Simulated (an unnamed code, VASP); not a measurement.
## C in VASP and in the unnamed code

File INCAR:

```
  ALGO = Normal
  EDIFF = 1E-6
  ENCUT = 1300
  GGA_COMPAT = False
  ISIF = 2
  ISMEAR = 0
  LASPH = True
  LCHARG = False
  LREAL = False
  LWAVE = False
  NBANDS = 26
  NELM = 120
  PREC = Accurate
  SIGMA = 0.05
```

KPOINTS

```
k-points
0
Gamma
  8 8 8
```

File POSCAR:

```
C
1.0
   -2.4465542730      2.4465542730      2.4465542730
    2.4465542730     -2.4465542730      2.4465542730
    2.4465542730      2.4465542730     -2.4465542730
C
8
Direct
    0.3254710859      0.0000000000      0.0000000000
    0.6745289141      0.6745289141      0.6745289141
    0.0000000000      0.3254710859      0.0000000000
    0.0000000000      0.0000000000      0.3254710859
    0.0000000000      0.6745289141      0.0000000000
    0.3254710859      0.3254710859      0.3254710859
    0.6745289141      0.0000000000      0.0000000000
    0.0000000000      0.0000000000      0.6745289141
```

Input for the unnamed code:

```yaml
crystal:
  lattice:
    - [-2.446554273, 2.446554273, 2.446554273]
    - [2.446554273, -2.446554273, 2.446554273]
    - [2.446554273, 2.446554273, -2.446554273]
  atoms:
    - { symbol: C, position: [0.3254710859, 0.0, 0.0] }
    - { symbol: C, position: [0.6745289141, 0.6745289141, 0.6745289141] }
    - { symbol: C, position: [0.0, 0.3254710859, 0.0] }
    - { symbol: C, position: [0.0, 0.0, 0.3254710859] }
    - { symbol: C, position: [0.0, 0.6745289141, 0.0] }
    - { symbol: C, position: [0.3254710859, 0.3254710859, 0.3254710859] }
    - { symbol: C, position: [0.6745289141, 0.0, 0.0] }
    - { symbol: C, position: [0.0, 0.0, 0.6745289141] }
basis:
  ecutwfc: 420
kpoints:
  mp_grid: { grid: [8, 8, 8] }
hamiltonian:
  xc: lda
scf:
  occupations: { method: gaussian, width: 0.05 }
output:
  forces: true
  stress: true
  eigenvalues: true
```

Change from the starting cell: strain +0.015 along x and y, +0.015 along z, atoms carried along.

Alike in both runs: task single point; functional LDA; k mesh 8 × 8 × 8; occupations gaussian, width 0.05 eV; no spin polarisation.

|  | VASP | unnamed code |
| --- | --- | --- |
| version | VASP 6.6.1 | unnamed code |
| potentials or method | VASP PAW LDA potentials, release 64 (C_h) | scalar-relativistic, plane waves, PAW |
| plane-wave cutoff (eV) | 1300 | 420 |
| valence electrons in the cell | 32 | 32 |

```csv
,VASP,unnamed code,unnamed code less VASP
gap on the k mesh at the Fermi level (eV),2.94,2.94,+0.006
least direct gap on the mesh (eV),3.79,3.81,+0.016
pressure (GPa),-13.4,-14.1,-0.64
rms of the force components (eV/Å),0.104,0.124,+0.0195
```

LDA's correlation is that of Perdew and Zunger in VASP and of Perdew and Wang (1992) in the unnamed code. Atom by atom the forces differ by 0.020 eV/Å (rms over components).

Cost of the runs:

|  | VASP | unnamed code |
| --- | --- | --- |
| wall time | not given | 0.45 s |
| run on | 1 core | 2 threads |
| processor | Intel Xeon Platinum 8259CL (Skylake/Cascade Lake) | AMD EPYC 9R45 (Zen 5) |
| launch command | `mpirun -np 1 vasp_std > vasp.out` | `dft run input.yaml --threads 2 --pin off --max-ram 5120MiB --backend cpu --events-out ev --progress --plain --runs-dir out` |

Each time is that of a single run on a shared host, so it is rough. A time includes anything else that the run computed. The unnamed code was a development build. These times show the scale of the cost.
